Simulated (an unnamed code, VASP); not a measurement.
Sr3HfBi in VASP and in the unnamed code

```
CELL_PARAMETERS angstrom
0.00000 4.45001 0.00000
-7.03608 2.22500 0.00000
0.00000 2.22500 7.03608
ATOMIC_POSITIONS crystal
Sr 0.00000 0.00000 0.00000
Sr 0.20000 0.20000 0.40000
Sr 0.40000 0.40000 0.80000
Hf 0.60000 0.60000 0.20000
Bi 0.80000 0.80000 0.60000
```

Alike in both runs: task relaxation of cell and atoms; functional PBE; k mesh 4 × 4 × 4; occupations gaussian, width 0.1 eV; no spin polarisation.

|  | VASP | unnamed code |
| --- | --- | --- |
| version | VASP 6.6.1 | unnamed code |
| potentials or method | VASP PAW PBE potentials, release 64 (Sr_sv, Hf_pv, Bi_d) | scalar-relativistic, plane waves, PAW |
| plane-wave cutoff (eV) | 500 | 420 |
| valence electrons in the cell | 55 | 71 |

The unnamed code gave:

- gap on the k mesh at the Fermi level, each at its own relaxed structure (eV): none
- relaxed volume (Å³/atom): 38.86
- relaxed length of the cell vector where the two differ most in proportion (Å): 6.867

What did VASP give for the same quantities?

gap on the k mesh at the Fermi level, each at its own relaxed structure (eV): none; relaxed volume (Å³/atom): 38.83; relaxed length of the cell vector where the two differ most in proportion (Å): 6.856.

A gap of «none» marks a metal or a gap that the smearing closes. VASP's potentials hold 55 valence electrons a cell and the unnamed code's 71, so a difference there can come from the potentials and not from the codes.

The k mesh is coarse, so the values compare programs but aren't converged. Spin-orbit coupling is off throughout.

Time and hardware:

- unnamed code: 62 s of wall time on 4 threads of an Intel Xeon at 2.7 GHz, started by `dft run input.yaml --threads 4 --pin off --max-ram 8192MiB --backend cpu --events-out ev --progress --plain --runs-dir out`.

Each run was timed once on a shared host, so it is rough. The unnamed code's time covers its whole relaxation, of 10 steps. The unnamed code was a development build. These times show the scale of the cost.
